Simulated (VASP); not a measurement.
Write the native input for VASP 6.6.1 that does the following.

- Task: relaxation of cell and atoms
- Functional: PBEsol
- Dispersion: D4
- Potentials or basis: VASP PAW PBE potentials, release 64 (P)
- Cutoff: 500 eV
- k mesh: 24 × 24 × 24
- Occupations: gaussian, width 0.1 eV
- Spin: no spin polarisation
- Target pressure: 300 GPa
- Dipole correction: no
- Further INCAR settings: ALGO = Normal; EDIFF = 1e-07; IBRION = 2; EDIFFG = -0.004; NSW = 70; ISIF = 3

The structure of P lies in POSCAR:

```
P
1.0
   -1.2403561332      1.2403561332      1.2403561332
    1.2403561332     -1.2403561332      1.2403561332
    1.2403561332      1.2403561332     -1.2403561332
P
1
Direct
    0.0000000000      0.0000000000      0.0000000000
```

This isn't the form of P at room conditions, which is orthorhombic.

These files were run (other wordings do the same):

INCAR

```
PREC = Accurate
ENCUT = 500
EDIFF = 1E-7
ISMEAR = 0
SIGMA = 0.1
LREAL = F
LASPH = T
NELM = 120
ALGO = Normal
ISIF = 3
LWAVE = F
LCHARG = F
GGA = PS
IVDW = 13
IBRION = 2
NSW = 70
EDIFFG = -0.004
PSTRESS = 3000.0
GGA_COMPAT = F
NELMIN = 4
```

KPOINTS

```
Automatic mesh
0
Gamma
  24 24 24
```

Potentials or basis: VASP PAW PBE potentials, release 64 (P).

Run with:

```sh
$ cat potpaw_PBE.64/P/POTCAR > POTCAR
$ mpirun -np 1 vasp_std > vasp.out
```

It gave:

The relaxed volume is 6.84 Å³/atom, the relaxed cell is a = 2.071 Å, b = 2.071 Å, c = 2.071 Å, α = 109.47°, β = 109.47°, γ = 109.47° and the space group after relaxing (to 0.1 Å) is Im-3m (No. 229). The energy change on relaxing (the run minimises the enthalpy) is +1224.4 meV/atom. The ionic steps are 16. The pressure after relaxing is 300.0 GPa, the band gap on the k mesh is zero (an odd number of electrons rules out a gap without spin polarisation) and the dispersion energy per atom is -0.546 eV.

Caveat: the cell is relaxed towards a set pressure, so the run minimises the enthalpy, not the energy; the PAW data sets were made with another functional, which shifts forces and pressure a little; an odd number of electrons without spin polarisation forces a metal; a magnetic or distorted state may lie lower.

It took 2.1 min on 1 thread of Intel(R) Xeon(R) Processor (Emerald Rapids), on a shared host, peak memory 0.13 GiB.
